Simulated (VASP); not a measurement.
Set up this calculation in VASP 6.6.1, as the native input.

| Quantity | Value |
| --- | --- |
| Task | single point |
| Functional | PBE |
| Potentials or basis | VASP PAW PBE potentials, release 64 (Sn_d, Ge_d, Te) |
| Cutoff | 500 eV |
| k mesh | 4 × 4 × 1 |
| Occupations | gaussian, width 0.1 eV |
| Spin | no spin polarisation |
| Dipole correction | no |
| Further INCAR settings | ALGO = Normal; EDIFF = 1e-06; NBANDS = 72 |

The structure of SnGe5Te6 lies in POSCAR:

```
SnGe5Te6
1.0
    4.2768315200      0.0000000000      0.0000000000
    0.0000000000      4.2768315200      0.0000000000
    0.0000000000      0.0000000000     18.1450594100
Sn Ge Te
1 5 6
Direct
    0.0000000000      0.0000000000      0.0000000000
    0.5000000000      0.5000000000      0.1666666700
    0.0000000000      0.0000000000      0.3333333300
    0.5000000000      0.5000000000      0.5000000000
    0.0000000000      0.0000000000      0.6666666700
    0.5000000000      0.5000000000      0.8333333300
    0.0000000000      0.0000000000      0.1666666700
    0.5000000000      0.5000000000      0.3333333300
    0.0000000000      0.0000000000      0.5000000000
    0.5000000000      0.5000000000      0.6666666700
    0.0000000000      0.0000000000      0.8333333300
    0.5000000000      0.5000000000      0.0000000000
```

One way to write it, as run:

INCAR

```
SYSTEM = SnGe5Te6
  PREC = Accurate
  ENCUT = 500
  EDIFF = 1E-6
  ISMEAR = 0
  SIGMA = 0.1
  LREAL = .False.
  LASPH = .True.
  NELM = 120
  ALGO = Normal
  ISIF = 2
  LWAVE = .False.
  LCHARG = .False.
  GGA = PE
  NBANDS = 72
  GGA_COMPAT = .False.
```

KPOINTS

```
regular mesh
0
Gamma
  4 4 1
  0 0 0
```

Potentials or basis: VASP PAW PBE potentials, release 64 (Sn_d, Ge_d, Te).

Run with:

```sh
$ cat potpaw_PBE.64/Sn_d/POTCAR potpaw_PBE.64/Ge_d/POTCAR potpaw_PBE.64/Te/POTCAR > POTCAR
$ mpirun -np 1 vasp_std > vasp.out
```

Results of the run:

```
Pressure               : 0.9 GPa
Largest force          : 0.508 eV/Å
Band gap on the k mesh : 0.64 eV
```

Caveat: spin-orbit coupling is left out, which moves the levels of the heavy elements.

Run time: 3.7 min on 1 thread of Intel Xeon 8481C, on a shared host, peak memory 0.43 GiB.
